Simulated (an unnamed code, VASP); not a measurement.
## Two plane-wave programs on BeZn5O6

```
CELL_PARAMETERS angstrom
2.95000 0.00000 0.00000
0.00000 4.29305 0.00000
0.00000 0.00000 9.04236
ATOMIC_POSITIONS crystal
Be 0.00000 0.00000 0.00000
Zn 0.00000 0.00000 0.67466
Zn 0.50000 0.50000 0.84127
Zn 0.50000 0.50000 0.15873
Zn 0.00000 0.00000 0.32534
Zn 0.50000 0.50000 0.50000
O 0.00000 0.50000 0.66960
O 0.50000 0.00000 0.85849
O 0.00000 0.50000 0.00000
O 0.50000 0.00000 0.14151
O 0.00000 0.50000 0.33040
O 0.50000 0.00000 0.50000
```

Alike in both runs: functional PBE; k mesh 6 × 4 × 2; occupations gaussian, width 0.1 eV; no spin polarisation.

The unnamed code relaxed the structure, and its values are those at the end. VASP's run is a single point on that final structure, the one shown.

|  | VASP | unnamed code |
| --- | --- | --- |
| version | VASP 6.6.1 | unnamed code |
| potentials or method | VASP PAW PBE potentials, release 64 (Be, Zn, O), cutoff 600 eV | scalar-relativistic, plane waves, PAW |
| valence electrons in the cell | 98 | 98 |

|  | VASP | unnamed code | unnamed code less VASP |
| --- | --- | --- | --- |
| gap on the k mesh at the Fermi level (eV) | 0.90 | 0.93 | +0.032 |
| least direct gap on the mesh (eV) | 1.09 | 1.12 | +0.036 |
| pressure (GPa) | 0.7 | 0.0 | -0.71 |
| rms of the force components (eV/Å) | 0.010 | 0.002 | -0.0081 |

Run times:

|  | unnamed code | VASP |
| --- | --- | --- |
| wall time | 278 s | not given |
| run on | 1 thread | 1 core |
| processor | Intel Xeon at 2.5 GHz (Skylake/Cascade Lake) | virtual AMD Turin |
| launch command | `dft run input.yaml --threads 1 --pin off --max-ram 2560MiB --backend cpu --events-out ev --progress --plain --runs-dir out` | `mpirun -np 1 vasp_std > vasp.out` |

Each run was timed once on a host shared with other jobs, which can slow it. The unnamed code's time covers its whole relaxation, of 9 steps. The unnamed code was a development build.
